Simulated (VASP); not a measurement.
# Ge (P6_3/mmc) in VASP: notebook, part 2 of 2

VASP 6.6.1. Earlier steps stand in the parts before.

### 3 Single point, B3LYP

The input, POSCAR:

```
Ge
1.0
    3.9975858431      0.0000000000      0.0000000000
   -1.9987929216      3.4620108940      0.0000000000
    0.0000000000      0.0000000000      6.5993779500
Ge
4
Direct
    0.3333333333      0.6666666667      0.9370987500
    0.6666666667      0.3333333333      0.4370987500
    0.3333333333      0.6666666667      0.5629012500
    0.6666666667      0.3333333333      0.0629012500
```

The input, INCAR.step1:

```
SYSTEM = Ge
ALGO = Normal
EDIFF = 1E-5
ENCUT = 520
GGA = PE
ISIF = 2
ISMEAR = -1
KPAR = 2
LASPH = .TRUE.
LCHARG = .FALSE.
LREAL = .FALSE.
LWAVE = .TRUE.
NBANDS = 36
NELM = 80
PREC = Accurate
SIGMA = 0.02
```

The input, INCAR.step2:

```
SYSTEM = Ge
AEXX = 0.2
AGGAC = 0.81
AGGAX = 0.72
ALDAC = 0.19
ALGO = Normal
EDIFF = 1E-6
ENCUT = 520
GGA = B3
ISIF = 2
ISMEAR = -1
ISTART = 1
KPAR = 2
LASPH = .TRUE.
LCHARG = .FALSE.
LHFCALC = .TRUE.
LREAL = .FALSE.
LWAVE = .FALSE.
NBANDS = 36
NELM = 80
PREC = Accurate
PRECFOCK = Normal
SIGMA = 0.02
```

The input, KPOINTS:

```
k-points
0
G
  5 5 3
  0 0 0
```

Potentials or basis: VASP PAW PBE potentials, release 64 (Ge_d).

On the command line:

```
$ cat potpaw_PBE.64/Ge_d/POTCAR > POTCAR
$ cp INCAR.step1 INCAR
$ mpirun -np 2 vasp_std > vasp.out
$ cp INCAR.step2 INCAR
$ mpirun -np 2 vasp_std > vasp.out
```

OUTCAR:

```text
SYSTEM = Ge
   AEXX = 0.2
   EDIFF = 1E-6
   ENCUT = 520
   GGA = B3
   ISIF = 2
   ISMEAR = -1
   ISTART = 1
   LASPH = .TRUE.
   LHFCALC = .TRUE.
   LREAL = .FALSE.
   NELM = 80
   PREC = Accurate
   PRECFOCK = Normal

 ion  position               nearest neighbor table
   1  0.333  0.667  0.937-   4 2.45   4 2.45   4 2.45   3 2.47
   2  0.667  0.333  0.437-   3 2.45   3 2.45   3 2.45   4 2.47
   3  0.333  0.667  0.563-   2 2.45   2 2.45   2 2.45   1 2.47
   4  0.667  0.333  0.063-   1 2.45   1 2.45   1 2.45   2 2.47

  LATTYP: Found a hexagonal cell.
 ALAT       =     3.9975858431
 C/A-ratio  =     1.6508408347

  Lattice vectors:

 A1 = (   3.9975858431,   0.0000000000,   0.0000000000)
 A2 = (  -1.9987929216,   3.4620108940,   0.0000000000)
 A3 = (   0.0000000000,   0.0000000000,   6.5993779500)

Analysis of symmetry for initial positions (statically):
=====================================================================
 Subroutine PRICEL returns:
[... 166 lines left out ...]
  free energy    TOTEN  =       -19.57796324 eV

  energy without entropy =      -19.57796324  energy(sigma->0) =      -19.57796324

 E-fermi :   5.2073     XC(G=0):  -7.8617

 val. band max:        4.7888407610   @ k =   0.0000   0.0000   0.0000
 cond. band min:       5.6085190285   @ k =   0.0000   0.0000   0.0000
 fundamental gap:      0.8196782675
 Fermi energy:         5.2072754487

 k-point     1 :       0.0000    0.0000    0.0000
  band No.  band energies     occupation
      1     -22.7927      2.00000
      2     -22.7927      2.00000
      3     -22.7571      2.00000
      4     -22.7532      2.00000
      5     -22.7532      2.00000
      6     -22.7447      2.00000
[... 379 lines left out ...]
     35      13.0624      0.00000
     36      14.2959      0.00000

------------------------ aborting loop because EDIFF is reached ----------------------------------------

  FORCE on cell =-STRESS in cart. coord.  units (eV):
  Direction    XX          YY          ZZ          XY          YZ          ZX
  --------------------------------------------------------------------------------------
  -------------------------------------------------------------------------------------
  Total        2.1465749      2.1465749      1.9721647     -0.0000000     -0.0000000      0.0000000
  in kB       37.6554114     37.6554114     34.5958913     -0.0000000     -0.0000000      0.0000000
  external PRESSURE =      36.6355714 kB  Pullay stress =       0.0000000 kB

 VOLUME and BASIS-vectors are now :
 -----------------------------------------------------------------------------
  energy-cutoff  :      520.00
  volume of cell :       91.33
      direct lattice vectors                 reciprocal lattice vectors
     3.997585843  0.000000000  0.000000000     0.250150976  0.144424733  0.000000000
    -1.998792922  3.462010894  0.000000000     0.000000000  0.288849467  0.000000000
     0.000000000  0.000000000  6.599377950     0.000000000  0.000000000  0.151529433

 POSITION                                       TOTAL-FORCE (eV/Angst)
 -----------------------------------------------------------------------------------
     -0.00000      2.30801      6.18427        -0.000000     -0.000000     -0.011839
      1.99879      1.15400      2.88458         0.000000      0.000000     -0.011839
     -0.00000      2.30801      3.71480        -0.000000     -0.000000      0.011839
      1.99879      1.15400      0.41511         0.000000      0.000000      0.011839
 -----------------------------------------------------------------------------------
    total drift:                               -0.000000     -0.000000      0.000000

  FREE ENERGIE OF THE ION-ELECTRON SYSTEM (eV)
  ---------------------------------------------------
  free  energy   TOTEN  =       -19.5779632427 eV

  energy  without entropy=      -19.5779632427  energy(sigma->0) =      -19.57796324
```

OUTCAR.step1:

```text
SYSTEM = Ge
   EDIFF = 1E-5
   ENCUT = 520
   GGA = PE
   ISIF = 2
   ISMEAR = -1
   LASPH = .TRUE.
[... 604 lines left out ...]
      1.99879      1.15400      2.88458         0.000000      0.000000     -0.039099
     -0.00000      2.30801      3.71480        -0.000000      0.000000      0.039099
      1.99879      1.15400      0.41511        -0.000000     -0.000000      0.039099
 -----------------------------------------------------------------------------------
    total drift:                               -0.000000      0.000000     -0.000000

  FREE ENERGIE OF THE ION-ELECTRON SYSTEM (eV)
  ---------------------------------------------------
  free  energy   TOTEN  =       -17.8562960468 eV

  energy  without entropy=      -17.8559906713  energy(sigma->0) =      -17.85614336
```

Wall time 1.6 h (2 MPI ranks of Intel Xeon Platinum 8259CL at 2.50GHz (Skylake/Cascade Lake), shared host); peak memory 0.25 GiB.

What came out:

```yaml
Free_energy: -19.5780 eV
Pressure: 3.7 GPa
Largest_force: 0.012 eV/Å
Band_gap_on_the_k_mesh: 0.82 eV
```

Forces in eV/Å, atoms in the order of the input:
```
Ge   0.000  0.000 -0.012
Ge   0.000  0.000 -0.012
Ge   0.000  0.000  0.012
Ge   0.000  0.000  0.012
```

Stress tensor (GPa, compression positive):
```
3.77 0.00 0.00
0.00 3.77 0.00
0.00 0.00 3.46
```

Levels at points of the mesh, in eV from the valence-band top:
```csv
k point,band 25,band 26,band 27,band 28,band 29,band 30,band 31,band 32
"(0.00, 0.00, 0.00)",-1.70,-0.26,0.00,0.00,0.82,0.82,3.25,3.25
```

Caveat: the cell stands under pressure; the PAW data sets were made with another functional, which shifts forces and pressure a little.

### 4 Relaxation of cell and atoms, PBEsol, target pressure 20 GPa, at which the enthalpy is minimised

The input, INCAR:

```
PREC = Accurate
ENCUT = 600
EDIFF = 1E-6
ISMEAR = -1
SIGMA = 0.05
LREAL = F
LASPH = T
NELM = 100
ALGO = Normal
ISIF = 3
LWAVE = F
LCHARG = F
GGA = PS
IBRION = 2
NSW = 60
EDIFFG = -0.01
PSTRESS = 200.0
```

The input, KPOINTS:

```
regular mesh
0
Gamma
  8 8 4
```

POSCAR is that of step 3.

On the command line:

```
$ cat potpaw_PBE.64/Ge_d/POTCAR > POTCAR
$ mpirun -np 1 vasp_std > vasp.out
```

Wall time 6.7 min (1 thread of Intel Xeon Platinum 8259CL at 2.50GHz (Skylake/Cascade Lake), shared host); peak memory 0.28 GiB.

The run converged. Its results:

```yaml
Free_energy: -18.8607 eV
Relaxed_volume: 18.86 Å³/atom
Relaxed_cell: a = 3.747 Å, b = 3.747 Å, c = 6.204 Å, α = 90.00°, β = 90.00°, γ = 120.00°
Space_group_after_relaxing_to_0.1_Å: P6_3/mmc (No. 194)
Energy_change_on_relaxing_the_run_minimises_the_enthalpy: +204.3 meV/atom
Ionic_steps: 8
Pressure_after_relaxing: 20.0 GPa
Band_gap_on_the_k_mesh: 0.02 eV (least direct gap 0.26 eV)
```

Forces in eV/Å, atoms in the order of the input:
```
Ge   0.000  0.000 -0.003
Ge   0.000  0.000 -0.003
Ge   0.000  0.000  0.003
Ge   0.000  0.000  0.003
```

Stress tensor (GPa, compression positive):
```
20.00  0.00  0.00
 0.00 20.00  0.00
 0.00  0.00 20.08
```

The path:
```
step  energy change (eV)  largest force (eV/Å)  pressure (GPa)  volume (Å³)
   1              0.0000                0.0046           -0.11        91.33
   2              5.6879                0.2198           83.66        58.44
   3              0.7045                0.0704           18.15        76.41
   4              0.7884                0.0750           19.42        75.70
   5              0.8280                0.0771           20.16        75.38
   6              0.8284                0.0112           20.12        75.37
   7              0.8285                0.0174           20.14        75.37
   8              0.8171                0.0026           20.02        75.46
```

Final structure:
```cif
data_structure
_symmetry_space_group_name_H-M 'P 1'
_symmetry_Int_Tables_number 1
_cell_length_a 3.7475
_cell_length_b 3.7475
_cell_length_c 6.2045
_cell_angle_alpha 90.000
_cell_angle_beta 90.000
_cell_angle_gamma 120.000
_cell_volume 75.46
loop_
_atom_site_label
_atom_site_type_symbol
_atom_site_fract_x
_atom_site_fract_y
_atom_site_fract_z
_atom_site_occupancy
Ge1 Ge 0.33333 0.66667 0.93635 1
Ge2 Ge 0.66667 0.33333 0.43635 1
Ge3 Ge 0.33333 0.66667 0.56365 1
Ge4 Ge 0.66667 0.33333 0.06365 1
```

Levels at points of the mesh, in eV from the valence-band top:
```
           k point  band 24  band 25  band 26  band 27  band 28  band 29  band 30  band 31  band 32  band 33
(0.00, 0.00, 0.00)    -2.02    -2.02    -0.47     0.00     0.00     0.26     1.52     1.99     1.99     2.82
(0.50, 0.00, 0.00)    -7.56    -5.91    -4.00    -3.87    -1.97     0.02     1.98     3.19     3.48     4.59
(0.00, 0.00, 0.50)    -5.49    -1.25    -1.25    -1.25    -1.25     1.13     1.13     3.28     3.28     3.28
(0.50, 0.00, 0.50)    -9.00    -3.32    -3.32    -3.20    -3.20     0.35     0.35     1.64     1.64     6.43
```

Caveat: the cell is relaxed towards a set pressure, so the run minimises the enthalpy, not the energy; the volume moved by over 15 % at a fixed basis, so the end points are rough; the smearing spreads over this small gap; the PAW data sets were made with another functional, which shifts forces and pressure a little. A k mesh can miss the band edges.

### 5 Relaxation of cell and atoms, PBEsol, target pressure 30 GPa, at which the enthalpy is minimised

The input, INCAR:

```
SYSTEM = Ge
ALGO = Normal ; EDIFF = 1E-7
EDIFFG = -0.01 ; ENCUT = 600
GGA = PS ; IBRION = 2
ISIF = 3 ; ISMEAR = -1
LASPH = .True. ; LCHARG = .False.
LREAL = .False. ; LWAVE = .False.
NELM = 100 ; NSW = 60
PREC = Accurate ; PSTRESS = 300.0
SIGMA = 0.05
```

The input, KPOINTS:

```
k-points
0
Gamma
  8 8 4
  0 0 0
```

POSCAR is that of step 4.

On the command line:

```
$ cat potpaw_PBE.64/Ge_d/POTCAR > POTCAR
$ mpirun -np 1 vasp_std > vasp.out
```

It took 14 min on 1 thread of Intel Xeon Platinum 8259CL at 2.50GHz (Skylake/Cascade Lake), shared host; peak memory 0.28 GiB.

The run converged. Its results:

```
Free energy                                                : -18.1994 eV
Relaxed volume                                             : 17.79 Å³/atom
Relaxed cell                                               : a = 3.672 Å, b = 3.672 Å, c = 6.094 Å, α = 90.00°, β = 90.00°, γ = 120.00°
Space group after relaxing (to 0.1 Å)                      : P6_3/mmc (No. 194)
Energy change on relaxing (the run minimises the enthalpy) : +369.6 meV/atom
Ionic steps                                                : 17
Pressure after relaxing                                    : 30.0 GPa
Largest force after relaxing                               : 0.003 eV/Å
Band gap on the k mesh                                     : zero (bands 28 and 29 overlap by 0.11 eV)
```

Forces in eV/Å, atoms in the order of the input:
```
Ge   0.000  0.000 -0.003
Ge   0.000  0.000 -0.003
Ge   0.000  0.000  0.003
Ge   0.000  0.000  0.003
```

Step by step:
| step | energy change (eV) | largest force (eV/Å) | pressure (GPa) | volume (Å³) |
| --- | --- | --- | --- | --- |
| 1 | 0.0000 | 0.0049 | -0.07 | 91.33 |
| 2 | 17.1172 | 0.7036 | 227.07 | 45.59 |
| 3 | 1.0909 | 0.0996 | 24.22 | 73.48 |
| 4 | 1.3264 | 0.1110 | 27.74 | 72.02 |
| 5 | 1.4847 | 0.1183 | 30.02 | 71.14 |
| 6 | 1.4163 | 0.1152 | 29.07 | 71.51 |
| 7 | 1.4212 | 0.0431 | 29.11 | 71.48 |
| 8 | 1.4206 | 0.0279 | 29.06 | 71.49 |
| 9 | 1.4691 | 0.0091 | 29.74 | 71.22 |
| 10 | 1.5258 | 0.0524 | 30.54 | 70.92 |
| 11 | 1.4955 | 0.0294 | 30.19 | 71.08 |
| 12 | 1.4916 | 0.0265 | 30.10 | 71.10 |
| 13 | 1.4931 | 0.0275 | 30.14 | 71.09 |
| 14 | 1.4903 | 0.0299 | 30.12 | 71.10 |
| 15 | 1.4818 | 0.0372 | 30.02 | 71.15 |
| 16 | 1.4780 | 0.0013 | 29.90 | 71.17 |
| 17 | 1.4784 | 0.0032 | 29.96 | 71.17 |

Final structure:
```
Ge
1.0
     3.67205    0.00000    0.00000
    -1.83602    3.18009    0.00000
     0.00000    0.00000    6.09425
Ge
4
Cartesian
  0.0000 2.1201 5.7038
  1.8360 1.0600 2.6567
  0.0000 2.1201 3.4375
  1.8360 1.0600 0.3904
```

Levels at points of the mesh, in eV from the Fermi level:
| k point | band 24 | band 25 | band 26 | band 27 | band 28 | band 29 | band 30 | band 31 | band 32 | band 33 |
| --- | --- | --- | --- | --- | --- | --- | --- | --- | --- | --- |
| (0.00, 0.00, 0.00) | -2.04 | -2.04 | -0.45 | 0.12 | 0.12 | 0.56 | 1.99 | 2.05 | 2.05 | 3.18 |
| (0.50, 0.00, 0.00) | -7.72 | -6.21 | -4.17 | -4.09 | -1.99 | 0.01 | 2.22 | 3.21 | 3.54 | 4.83 |
| (0.00, 0.00, 0.50) | -5.62 | -1.23 | -1.23 | -1.23 | -1.23 | 1.45 | 1.45 | 3.39 | 3.39 | 3.39 |
| (0.50, 0.00, 0.50) | -9.26 | -3.44 | -3.44 | -3.31 | -3.31 | 0.43 | 0.43 | 1.63 | 1.63 | 6.65 |

Caveat: the cell is relaxed towards a set pressure, so the run minimises the enthalpy, not the energy; the volume moved by over 15 % at a fixed basis, so the end points are rough; semilocal functionals underestimate gaps, and a narrow one can read as zero; the PAW data sets were made with another functional, which shifts forces and pressure a little.

### 6 Summary

```csv
task,level,cell,k mesh,cutoff (eV),smearing,grid for exact exchange (PRECFOCK),share of exact exchange,gap on the mesh (eV),pressure (GPa)
relaxation of cell and atoms,PBEsol,relaxed to 30 GPa,8 × 8 × 4,600,fermi-dirac 0.05 eV,-,-,none,30.0
single point,B3LYP,as given,5 × 5 × 3,520,fermi-dirac 0.02 eV,Normal,0.2,0.82,3.7
relaxation of cell and atoms,PBEsol,relaxed to 20 GPa,8 × 8 × 4,600,fermi-dirac 0.05 eV,-,-,0.02,20.0
```

Alike in all rows: potentials or basis VASP PAW PBE potentials, release 64 (Ge_d); no spin polarisation.

Caveats: the PAW data sets were made with another functional, which shifts forces and pressure a little; the cell is relaxed towards a set pressure, so the run minimises the enthalpy, not the energy (at least some runs); the volume moved by over 15 % at a fixed basis, so the end points are rough (at least some runs); semilocal functionals underestimate gaps, and a narrow one can read as zero (at least some runs); the cell stands under pressure (at least some runs); the smearing spreads over this small gap (at least some runs).

Absolute energies hang on the potentials; compare differences alone.

The gap in the log of VASP goes by the Fermi energy; the results here count the filled bands.